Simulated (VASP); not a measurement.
Set up this calculation in VASP 6.6.1, as the native input.

| Quantity | Value |
| --- | --- |
| Task | single point |
| Functional | PBE |
| Potentials or basis | VASP PAW PBE potentials, release 64 (Nd, Al, As) |
| Cutoff | 520 eV |
| k mesh | 3 × 3 × 4 |
| Occupations | gaussian, width 0.1 eV |
| Spin | no spin polarisation |
| Dipole correction | no |
| Further INCAR settings | ALGO = Normal; EDIFF = 1e-06; NBANDS = 32 |

The structure of Nd2AlAs3 lies in POSCAR:

```
Nd2AlAs3
1.0
    6.7007072320     -0.0000000032      0.0000000000
   -3.3503536133      5.8029826878      0.0000000000
    0.0000000000      0.0000000000      4.4135322511
Nd Al As
2 1 3
Direct
    0.6666666667      0.3333333333      0.5124239403
    0.3333333333      0.6666666667      0.5124239403
    0.0000000000      0.0000000000      0.1145374180
    0.0000000000      0.5000000000      1.0102032038
    0.5000000000      0.0000000000      1.0102032038
    0.5000000000      0.5000000000      1.0102032038
```

One way to write it, as run:

INCAR

```
ALGO = Normal ; EDIFF = 1E-6
ENCUT = 520 ; GGA = PE
ISIF = 2 ; ISMEAR = 0
LASPH = T ; LCHARG = F
LREAL = F ; LWAVE = F
NBANDS = 32 ; NELM = 100
PREC = Accurate ; SIGMA = 0.1
```

KPOINTS

```
k-points
0
Gamma
  3 3 4
```

Potentials or basis: VASP PAW PBE potentials, release 64 (Nd, Al, As).

The run is started by

```console
$ cat potpaw_PBE.64/Nd/POTCAR potpaw_PBE.64/Al/POTCAR potpaw_PBE.64/As/POTCAR > POTCAR
$ mpirun -np 1 vasp_std > vasp.out
```

It gave:

| Quantity | Value |
| --- | --- |
| Pressure | -3.0 GPa |
| Largest force | 0.087 eV/Å |
| Band gap on the k mesh | zero (band 23 reaches 3.85 eV, above the bottom of band 24 at 3.79 eV) |

Caveat: the k points lie up to 0.36 Å⁻¹ apart; spin-orbit coupling is left out, which moves the levels of the heavy elements; without U or exact exchange the f levels are misplaced, which can close gaps and shift moments and volumes.

Wall time 4.9 min on 1 thread of Intel(R) Xeon(R) Platinum 8259CL CPU @ 2.50GHz (Skylake/Cascade Lake), with other jobs on the host, peak memory 0.31 GiB.
